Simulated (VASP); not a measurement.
**SrVO3: single point with PBE**

SrVO3:

```
Sr V O
1.0
     3.84090    0.00000    0.00000
     0.00000    3.84090    0.00000
     0.00000    0.00000    3.84090
Sr V O
1 1 3
Cartesian
  1.9204 1.9204 1.9204
  0.0000 0.0000 0.0000
  1.9204 0.0000 0.0000
  0.0000 1.9204 0.0000
  0.0000 0.0000 1.9204
```

* Program: VASP 6.6.1
* Task: single point
* Functional: PBE
* Potentials or basis: VASP PAW PBE potentials, release 64 (Sr_sv, V_sv, O)
* Cutoff: 600 eV
* k mesh: 7 × 7 × 7
* Occupations: fermi-dirac, width 0.05 eV
* Spin: collinear spin, ferromagnetic start
* Starting moments: [0.0, 2.0, 0.0, 0.0, 0.0] μB
* Dipole correction: no
* Further INCAR settings: ALGO = Normal; EDIFF = 1e-06; NBANDS = 32

* Pressure: 3.0 GPa
* Net moment: 0.00 μB per cell
* Valence electrons inside the program's atomic spheres: Sr 8.02; V 11.59; O 5.04

Levels at points of the mesh, in eV from the Fermi level:
Spin up:
```
           k point  band 16  band 17  band 18  band 19  band 20  band 21  band 22  band 23  band 24  band 25
(0.00, 0.00, 0.00)    -3.17    -3.17    -2.33    -2.33    -2.33    -0.86    -0.86    -0.86     1.37     1.37
```
Spin down:
| k point | band 17 | band 18 | band 19 | band 20 | band 21 | band 22 | band 23 | band 24 |
| --- | --- | --- | --- | --- | --- | --- | --- | --- |
| (0.00, 0.00, 0.00) | -3.17 | -2.33 | -2.33 | -2.33 | -0.87 | -0.87 | -0.87 | 1.37 |

Wall time 2.2 min on 1 thread of Intel Xeon 8481C, with other jobs on the host, peak memory 0.24 GiB.

Caveat: the cell stands under pressure; the moments typed at the start vanished in this run; semilocal functionals often make such compounds metallic where correlation or magnetic order opens a gap, which also shifts bond lengths. With open d or f shells a metallic result of PBE can be an artefact of self-interaction; +U or a hybrid may open a gap.
